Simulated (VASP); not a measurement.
Write the native input for VASP 6.6.1 that does the following.

* Task: single point
* Functional: RPBE
* Potentials or basis: VASP PAW PBE potentials, release 64 (Co)
* Cutoff: 600 eV
* k mesh: 17 × 17 × 17
* Occupations: fermi-dirac, width 0.1 eV
* Spin: no spin polarisation
* Dipole correction: no
* Further INCAR settings: ALGO = Normal; EDIFF = 1e-06; NBANDS = 10

The structure of Co lies in POSCAR:

```
Co
1.0
    0.0000000000      1.8098765424      1.8098765424
    1.8098765424      0.0000000000      1.8098765424
    1.8098765424      1.8098765424      0.0000000000
Co
1
Direct
    0.0000000000      0.0000000000      0.0000000000
```

This cell differs from its parent crystal: volume scaled by 1.12.

The input as run:

INCAR

```
SYSTEM = Co
ALGO = Normal ; EDIFF = 1E-6
ENCUT = 600 ; GGA = RP
GGA_COMPAT = .False. ; ISIF = 2
ISMEAR = -1 ; LASPH = .True.
LCHARG = .False. ; LREAL = .False.
LWAVE = .False. ; NBANDS = 10
NELM = 120 ; PREC = Accurate
SIGMA = 0.1
```

KPOINTS

```
k-points
0
Gamma
  17 17 17
  0 0 0
```

Potentials or basis: VASP PAW PBE potentials, release 64 (Co).

Run with:

```bash
$ cat potpaw_PBE.64/Co/POTCAR > POTCAR
$ mpirun -np 1 vasp_std > vasp.out
```

Results of the run:

* Pressure: -19.9 GPa

Caveat: the PAW data sets were made with another functional, which shifts forces and pressure a little; the run has no spin polarisation.

It took 30 s on 1 thread of Intel Xeon 8259CL (shared host), peak memory 0.14 GiB.
